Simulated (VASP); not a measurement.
# CoW3 (Fm-3m) in VASP: a series of runs, part 2 of 2

VASP 6.6.1. The steps go on from the part before.

**3. Single point, PBE**

This run uses another cell than the first one, of 14.88 Å³/atom.

Input file INCAR:

```
PREC = Accurate ; ENCUT = 520
EDIFF = 1E-6 ; ISMEAR = 0
SIGMA = 0.1 ; LREAL = False
LASPH = True ; NELM = 80
ALGO = Fast ; ISIF = 2
LWAVE = False ; LCHARG = True
GGA = PE ; LELF = True
LVHAR = True ; NBANDS = 34
```

Input file KPOINTS:

```
Automatic mesh
0
Gamma
  12 12 12
```

Input file POSCAR:

```
CoW3
1.0
    0.0000000000      3.0992573649      3.0992573649
    3.0992573649      0.0000000000      3.0992573649
    3.0992573649      3.0992573649      0.0000000000
W Co
3 1
Direct
    0.2500000000      0.2500000000      0.2500000000
    0.7500000000      0.7500000000      0.7500000000
    0.5000000000      0.5000000000      0.5000000000
    0.0000000000      0.0000000000      0.0000000000
```

Potentials or basis: VASP PAW PBE potentials, release 64 (W_sv, Co).

Started as:

```
$ cat potpaw_PBE.64/W_sv/POTCAR potpaw_PBE.64/Co/POTCAR > POTCAR
$ mpirun -np 1 vasp_std > vasp.out
```

OUTCAR:

```text
PREC = Accurate
   ENCUT = 520
   EDIFF = 1E-6
   ISMEAR = 0
   LREAL = False
   LASPH = True
   NELM = 80
   ISIF = 2
   GGA = PE

 ion  position               nearest neighbor table
   1  0.250  0.250  0.250-   4 2.68   3 2.68   4 2.68   3 2.68   4 2.68   4 2.68   3 2.68   3 2.68
                             2 3.10   2 3.10   2 3.10   2 3.10   2 3.10   2 3.10
   2  0.750  0.750  0.750-   3 2.68   3 2.68   4 2.68   4 2.68   3 2.68   3 2.68   4 2.68   4 2.68
                             1 3.10   1 3.10   1 3.10   1 3.10   1 3.10   1 3.10
   3  0.500  0.500  0.500-   1 2.68   1 2.68   2 2.68   2 2.68   1 2.68   1 2.68   2 2.68   2 2.68
                             4 3.10   4 3.10   4 3.10   4 3.10   4 3.10   4 3.10
   4  0.000  0.000  0.000-   2 2.68   1 2.68   2 2.68   1 2.68   2 2.68   2 2.68   1 2.68   1 2.68
                             3 3.10   3 3.10   3 3.10   3 3.10   3 3.10   3 3.10

  LATTYP: Found a face centered cubic cell.
 ALAT       =     6.1985147298

  Lattice vectors:

 A1 = (   0.0000000000,   3.0992573649,   3.0992573649)
 A2 = (   3.0992573649,   0.0000000000,   3.0992573649)
 A3 = (   3.0992573649,   3.0992573649,   0.0000000000)

Analysis of symmetry for initial positions (statically):
=====================================================================
 Subroutine PRICEL returns:
 Original cell was already a primitive cell.

 Routine SETGRP: Setting up the symmetry group for a
 face centered cubic supercell.

 Subroutine GETGRP returns: Found 48 space group operations
 (whereof 48 operations were pure point group operations)
 out of a pool of 48 trial point group operations.

The static configuration has the point symmetry O_h .

Analysis of symmetry for dynamics (positions and initial velocities):
=====================================================================
 Subroutine PRICEL returns:
 Original cell was already a primitive cell.

 Routine SETGRP: Setting up the symmetry group for a
 face centered cubic supercell.

 Subroutine GETGRP returns: Found 48 space group operations
 (whereof 48 operations were pure point group operations)
 out of a pool of 48 trial point group operations.

The dynamic configuration has the point symmetry O_h .
[... 127 lines left out ...]
   LORBIT       =      0    0 simple, 1 ext, 2 COOP (PROOUT), +10 PAW based schemes
   GGA     = PE    functional components
   LHFCALC =     F    Hartree Fock is set to
   AEXX    =    0.0000 exact exchange contribution
   IVDW    =     0    specifies the selected vdW correction
   LEPSILON=     F    determine dielectric tensor
   LRPA    =     F    only Hartree local field effects (RPA)
 non-spin polarized calculation
 RMM-DIIS sequential band-by-band and
 Gauss-broadening in eV      SIGMA  =   0.10
  energy-cutoff  :      520.00
  volume of cell :       59.54
 maximum number of plane-waves:      1639
 NGX is ok and might be reduce to    36
   NGX = 17   NGY = 17   NGZ = 17

 number of electron      50.9999998 magnetization

 Free energy of the ion-electron system (eV)
  ---------------------------------------------------
  ext. energy  EPLUGINS =         0.00000000
  ---------------------------------------------------
  free energy    TOTEN  =       -44.82803939 eV

  energy without entropy =      -44.80164577  energy(sigma->0) =      -44.81484258

 E-fermi :  10.8802     XC(G=0): -13.4792

 val. band max:       10.8787446365   @ k =   0.3333   0.0000   0.0000
 cond. band min:      10.8951578285   @ k =  -0.3333   0.1667   0.0000
 fundamental gap:      0.0164131920
 Fermi energy:        10.8802407311

 k-point     1 :       0.0000    0.0000    0.0000
  band No.  band energies     occupation
      1     -63.3168      2.00000
      2     -63.2590      2.00000
      3     -62.7966      2.00000
      4     -27.6438      2.00000
      5     -27.6438      2.00000
      6     -27.6438      2.00000
[... 877 lines left out ...]
     33      14.5949      0.00000
     34      15.0546      0.00000

 [... further k-points ...]

------------------------ aborting loop because EDIFF is reached ----------------------------------------

  FORCE on cell =-STRESS in cart. coord.  units (eV):
  Direction    XX          YY          ZZ          XY          YZ          ZX
  --------------------------------------------------------------------------------------
  -------------------------------------------------------------------------------------
  Total        0.1436848      0.1436848      0.1436848      0.0000000      0.0000000     -0.0000000
  in kB        3.8665039      3.8665039      3.8665039      0.0000000      0.0000000     -0.0000000
  external PRESSURE =       3.8665039 kB  Pullay stress =       0.0000000 kB

 VOLUME and BASIS-vectors are now :
 -----------------------------------------------------------------------------
  energy-cutoff  :      520.00
  volume of cell :       59.54
      direct lattice vectors                 reciprocal lattice vectors
     0.000000000  3.099257365  3.099257365    -0.161328971  0.161328971  0.161328971
     3.099257365  0.000000000  3.099257365     0.161328971 -0.161328971  0.161328971
     3.099257365  3.099257365  0.000000000     0.161328971  0.161328971 -0.161328971

 POSITION                                       TOTAL-FORCE (eV/Angst)
 -----------------------------------------------------------------------------------
      1.54963      1.54963      1.54963        -0.000000     -0.000000     -0.000000
      4.64889      4.64889      4.64889         0.000000      0.000000      0.000000
      3.09926      3.09926      3.09926        -0.000000      0.000000      0.000000
      0.00000      0.00000      0.00000        -0.000000      0.000000      0.000000
 -----------------------------------------------------------------------------------
    total drift:                                0.000000      0.000000      0.000000

  FREE ENERGIE OF THE ION-ELECTRON SYSTEM (eV)
  ---------------------------------------------------
  free  energy   TOTEN  =       -44.8280393888 eV

  energy  without entropy=      -44.8016457717  energy(sigma->0) =      -44.81484258
```

stdout:

```text
POSCAR found type information on POSCAR W Co
 POSCAR found :  2 types and       4 ions
 scaLAPACK will be used
 LDA part: xc-table for (Slater+PW92), standard interpolation
 POSCAR, INCAR and KPOINTS ok, starting setup
 FFT: planning ... GRIDC
 FFT: planning ... GRID_SOFT
 FFT: planning ... GRID
 WAVECAR not read
 entering main loop
WARNING in EDDRMM: call to ZHEGV failed, returncode =   6  3     31
WARNING in EDDRMM: call to ZHEGV failed, returncode =   8  4     33
```

Wall time 2.9 min (1 thread of AMD EPYC 9R45 (Zen 5), shared host); peak memory 0.26 GiB.

What came out:

```
Free energy            : -44.8280 eV
Pressure               : 0.4 GPa
Band gap on the k mesh : zero (an odd number of electrons rules out a gap without spin polarisation)
```

Levels at points of the mesh, in eV from the Fermi level:
```tsv
k point	band 23	band 24	band 25	band 26	band 27	band 28	band 29	band 30
(0.00, 0.00, 0.00)	-1.45	-1.45	-0.30	-0.30	3.12	3.12	3.46	3.46
(0.50, 0.00, 0.00)	-2.52	-2.52	0.19	0.19	0.96	0.96	1.29	2.77
(0.50, 0.50, 0.00)	-0.67	-0.57	-0.57	-0.31	0.79	0.79	0.95	1.78
```

Caveat: spin-orbit coupling is left out, which moves the levels of the heavy elements; the run has no spin polarisation. Spin polarisation is off, so any magnetic state and its effect on volume and gap are missing.

**4. Single point, PBE**

Input file INCAR:

```
SYSTEM = CoW3
ALGO = Fast
EDIFF = 1E-6
ENCUT = 520
GGA = PE
ISIF = 2
ISMEAR = 0
LASPH = .TRUE.
LCHARG = .FALSE.
LREAL = .FALSE.
LWAVE = .FALSE.
NBANDS = 34
NELM = 80
PREC = Accurate
SIGMA = 0.1
```

Input file KPOINTS:

```
k-points
0
G
  12 12 12
  0 0 0
```

Input file POSCAR:

```
CoW3
1.0
    0.0000000000      3.1063930068      3.1063930068
    3.1063930068      0.0000000000      3.1063930068
    3.1063930068      3.1063930068      0.0000000000
W Co
3 1
Direct
    0.2500000000      0.2500000000      0.2500000000
    0.7500000000      0.7500000000      0.7500000000
    0.5000000000      0.5000000000      0.5000000000
    0.0000000000      0.0000000000      0.0000000000
```

Started as:

```
$ cat potpaw_PBE.64/W_sv/POTCAR potpaw_PBE.64/Co/POTCAR > POTCAR
$ mpirun -np 1 vasp_std > vasp.out
```

It took 2.9 min on 1 thread of AMD EPYC 9R45 (Zen 5), shared host; peak memory 0.26 GiB.

The run converged. Its results:

```yaml
Free_energy: -44.8267 eV
Pressure: -1.5 GPa
Band_gap_on_the_k_mesh: zero (an odd number of electrons rules out a gap without spin polarisation)
```

Levels at points of the mesh, in eV from the Fermi level:
| k point | band 23 | band 24 | band 25 | band 26 | band 27 | band 28 | band 29 | band 30 |
| --- | --- | --- | --- | --- | --- | --- | --- | --- |
| (0.00, 0.00, 0.00) | -1.43 | -1.43 | -0.30 | -0.30 | 3.10 | 3.10 | 3.43 | 3.43 |
| (0.50, 0.00, 0.00) | -2.50 | -2.50 | 0.19 | 0.19 | 0.95 | 0.95 | 1.28 | 2.74 |
| (0.50, 0.50, 0.00) | -0.66 | -0.56 | -0.56 | -0.31 | 0.77 | 0.77 | 0.94 | 1.76 |

Caveat: spin-orbit coupling is left out, which moves the levels of the heavy elements; the run has no spin polarisation. Spin polarisation is off, so any magnetic state and its effect on volume and gap are missing.

**5. Single point, PBE, collinear spin, ferromagnetic start**

This run uses another cell than the first one, of 14.56 Å³/atom.

Input file INCAR:

```
PREC = Accurate ; ENCUT = 520
EDIFF = 1E-6 ; ISMEAR = 0
SIGMA = 0.1 ; LREAL = False
LASPH = True ; NELM = 150
ALGO = Normal ; ISIF = 2
LWAVE = False ; LCHARG = False
ISPIN = 2 ; MAGMOM = 0 0 0 2
LORBIT = 11 ; LMAXMIX = 4
GGA = PE ; NBANDS = 38
```

Input file KPOINTS:

```
Automatic mesh
0
Gamma
  6 6 6
```

Input file POSCAR:

```
CoW3
1.0
    0.0000000000      3.0767554381      3.0767554381
    3.0767554381      0.0000000000      3.0767554381
    3.0767554381      3.0767554381      0.0000000000
W Co
3 1
Direct
    0.2500000000      0.2500000000      0.2500000000
    0.7500000000      0.7500000000      0.7500000000
    0.5000000000      0.5000000000      0.5000000000
    0.0000000000      0.0000000000      0.0000000000
```

Started as:

```
$ cat potpaw_PBE.64/W_sv/POTCAR potpaw_PBE.64/Co/POTCAR > POTCAR
$ mpirun -np 1 vasp_std > vasp.out
```

Wall time 55 s (1 thread of AMD EPYC 9R45 (Zen 5), shared host); peak memory 0.2 GiB.

The run converged. Its results:

```
Free energy                                           : -44.8958 eV
Pressure                                              : 8.8 GPa
Net moment                                            : 1.69 μB per cell
Site moments                                          : W +0.18, +0.04 (each value once); Co +1.25 μB
Valence electrons inside the program's atomic spheres : W 12.06, 12.30 (each value once); Co 8.28
```

Levels at points of the mesh, in eV from the Fermi level:
Spin up:
```
           k point  band 24  band 25  band 26  band 27  band 28  band 29
(0.00, 0.00, 0.00)    -1.75    -1.40    -1.40     3.15     3.15     3.35
(0.50, 0.00, 0.00)    -3.06    -0.44    -0.44     0.65     0.65     0.95
(0.50, 0.50, 0.00)    -1.35    -0.69    -0.69     0.51     0.76     0.76
```
Spin down:
```tsv
k point	band 21	band 22	band 23	band 24	band 25	band 26	band 27	band 28
(0.00, 0.00, 0.00)	-2.55	-1.44	-1.44	-1.44	0.16	0.16	3.22	3.22
(0.50, 0.00, 0.00)	-2.79	-2.79	-2.54	-2.54	0.53	0.53	1.08	1.08
(0.50, 0.50, 0.00)	-1.20	-1.20	-0.62	-0.62	-0.61	0.15	0.84	0.84
```

Caveat: the cell stands under pressure; spin-orbit coupling is left out, which moves the levels of the heavy elements.

**6. Single point, PBE, collinear spin**

Input file INCAR:

```
SYSTEM = CoW3
PREC     = Accurate       ! precision mode
ENCUT    = 520            ! plane-wave cutoff, eV
EDIFF    = 1E-6           ! SCF threshold, eV
ISMEAR   = 0              ! smearing method
SIGMA    = 0.1            ! smearing width, eV
LREAL    = .False.        ! projectors in reciprocal space
LASPH    = .True.         ! aspherical terms in the spheres
NELM     = 150            ! most SCF steps
ALGO     = Normal         ! electronic algorithm
ISIF     = 2              ! what is computed and relaxed
LWAVE    = .False.        ! write WAVECAR
LCHARG   = .False.        ! write CHGCAR
ISPIN    = 2              ! spin polarisation
MAGMOM   = 0.18 0.18 0 1.43 ! initial moments
LORBIT   = 11             ! projections on sites
LMAXMIX  = 4              ! l up to which the mixer works
GGA      = PE             ! functional
NBANDS   = 38             ! bands
```

Input file KPOINTS:

```
regular mesh
0
Gamma
  6 6 6
  0 0 0
```

Input file POSCAR:

```
CoW3
1.0
    0.0000000000      3.1073839574      3.1073839574
    3.1073839574      0.0000000000      3.1073839574
    3.1073839574      3.1073839574      0.0000000000
W Co
3 1
Direct
    0.2500000000      0.2500000000      0.2500000000
    0.7500000000      0.7500000000      0.7500000000
    0.5000000000      0.5000000000      0.5000000000
    0.0000000000      0.0000000000      0.0000000000
```

Potentials or basis: VASP PAW PBE potentials, release 64 (W_sv, Co).

Started as:

```
$ cat potpaw_PBE.64/W_sv/POTCAR potpaw_PBE.64/Co/POTCAR > POTCAR
$ mpirun -np 1 vasp_std > vasp.out
```

It took 80 s on 1 thread of AMD EPYC 9R45 (Zen 5), shared host; peak memory 0.23 GiB.

The run converged. Its results:

```yaml
Free_energy: -44.9450 eV
Pressure: 0.4 GPa
Net_moment: 1.78 μB per cell
Site_moments: W +0.19, +0.04 (each value once); Co +1.32 μB
Valence_electrons_inside_the_program's_atomic_spheres: W 12.00, 12.22 (each value once); Co 8.22
```

Levels at points of the mesh, in eV from the Fermi level:
Spin up:
```
           k point  band 23  band 24  band 25  band 26  band 27  band 28  band 29  band 30
(0.00, 0.00, 0.00)    -1.70    -1.70    -1.45    -1.45     3.05     3.05     3.21     3.21
(0.50, 0.00, 0.00)    -2.93    -2.93    -0.48    -0.48     0.60     0.60     0.86     2.68
(0.50, 0.50, 0.00)    -1.43    -1.42    -0.64    -0.64     0.50     0.67     0.67     1.70
```
Spin down:
```tsv
k point	band 21	band 22	band 23	band 24	band 25	band 26	band 27	band 28
(0.00, 0.00, 0.00)	-2.47	-1.38	-1.38	-1.38	0.20	0.20	3.12	3.12
(0.50, 0.00, 0.00)	-2.67	-2.67	-2.42	-2.42	0.54	0.54	1.05	1.05
(0.50, 0.50, 0.00)	-1.14	-1.14	-0.58	-0.57	-0.57	0.17	0.76	0.76
```

Caveat: spin-orbit coupling is left out, which moves the levels of the heavy elements.

**7. Summary**

```tsv
level	spin	cell	k mesh	gap on the mesh (eV)	pressure (GPa)	moment (μB)
r2SCAN	collinear, ferromagnetic start	a = 4.393 Å, angles 60.0°, 4 atoms	12 × 12 × 12	none	-1.1	2.38
PBE	off	a = 4.383 Å, angles 60.0°, 4 atoms	12 × 12 × 12	none	0.4	-
PBE	off	a = 4.393 Å, angles 60.0°, 4 atoms	12 × 12 × 12	none	-1.5	-
PBE	collinear, ferromagnetic start	a = 4.351 Å, angles 60.0°, 4 atoms	6 × 6 × 6	none	8.8	1.69
PBE	collinear	a = 4.395 Å, angles 60.0°, 4 atoms	6 × 6 × 6	none	0.4	1.78
```

Alike in all rows: task single point; potentials or basis VASP PAW PBE potentials, release 64 (W_sv, Co); cutoff (eV) 520; smearing gaussian 0.1 eV.

The pressure there spans -1.5 GPa (PBE) to 0.4 GPa (PBE); a positive pressure means that this level wants a larger cell, a negative one a smaller.

Caveats: spin-orbit coupling is left out, which moves the levels of the heavy elements; the PAW data sets were made with another functional, which shifts forces and pressure a little (at least some runs); the cell stands under pressure (at least some runs).

Total energies depend on the potentials used, so only differences within one code and one set of settings carry meaning.

The gap in the log of VASP goes by the Fermi energy; the results here count the filled bands.